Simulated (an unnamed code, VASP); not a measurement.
Li2ClF in VASP and in the unnamed code

File POSCAR:

```
Li2ClF
1.0
    1.6438003697      0.9490485859      5.2637591344
   -1.6438003697      0.9490485859      5.2637591344
    0.0000000000     -1.8980971719      5.2637591344
F Cl Li
1 1 2
Direct
    1.0000000000      0.0000000000      0.0000000000
    0.5000000000      0.5000000000      0.5000000000
    0.2633593308      0.2633593308      0.2633593308
    0.7366406692      0.7366406692      0.7366406692
```

Contents of INCAR.step1:

```
PREC = Accurate
ENCUT = 520
ISMEAR = 0
SIGMA = 0.01
LREAL = False
LASPH = True
NELM = 100
NBANDS = 18
GGA = PE
ALGO = Normal
EDIFF = 1E-4
LWAVE = True
LCHARG = False
```

The input INCAR.step2:

```
PREC = Accurate
ENCUT = 520
EDIFF = 1E-7
ISMEAR = 0
SIGMA = 0.01
LREAL = False
LASPH = True
NELM = 100
ALGO = Normal
ISIF = 2
LWAVE = False
LCHARG = False
METAGGA = R2SCAN
LMIXTAU = True
NBANDS = 18
ISTART = 1
```

Contents of KPOINTS:

```
regular mesh
0
Gamma
  10 10 10
```

Input for the unnamed code:

```yaml
crystal:
  lattice:
    - [1.6438003697, 0.9490485859, 5.2637591344]
    - [-1.6438003697, 0.9490485859, 5.2637591344]
    - [0.0, -1.8980971719, 5.2637591344]
  atoms:
    - { symbol: F, position: [1.0, 0.0, 0.0] }
    - { symbol: Cl, position: [0.5, 0.5, 0.5] }
    - { symbol: Li, position: [0.2633593308, 0.2633593308, 0.2633593308] }
    - { symbol: Li, position: [0.7366406692, 0.7366406692, 0.7366406692] }
kpoints:
  mp_grid: { grid: [10, 10, 10] }
  band_path:
    path:
      - [0.0, 0.0, 0.0]
      - [0.5, 0.5, 0.5]
      - [0.8116616015, 0.1883383985, 0.5]
      - [0.5, -0.1883383985, 0.1883383985]
      - [0.5, 0.0, 0.0]
      - [0.3441691992, -0.3441691992, 0.0]
      - [0.6558308008, 0.0, 0.3441691992]
      - [0.5, 0.0, 0.5]
    npoints: 1
hamiltonian:
  xc: r2scan
scf:
  occupations: { method: fixed }
  n_extra_bands: 5
output:
  forces: true
  stress: true
  eigenvalues: true
```

Alike in both runs: task single point; functional r2SCAN; k mesh 10 × 10 × 10; no spin polarisation.

```csv
,VASP,unnamed code
version,VASP 6.6.1,unnamed code
potentials or method,"VASP PAW PBE potentials, release 64 (F, Cl, Li_sv)","plane waves, PAW"
plane-wave cutoff (eV),520,500
occupations,"gaussian, width 0.01 eV",fixed
valence electrons in the cell,20,20
```

|  | VASP | unnamed code | unnamed code less VASP |
| --- | --- | --- | --- |
| gap on the k mesh at the Fermi level (eV) | 5.65 | 5.57 | -0.081 |
| rms of the force components (eV/Å) | 0.005 | 0.001 | -0.0048 |

VASP's potentials were made for PBE, not for r2SCAN. Atom by atom the forces differ by 0.006 eV/Å (rms over components).

Noted on VASP's run: the cutoff is under 1.25 times that of the potentials, so the pressure is a little rough.
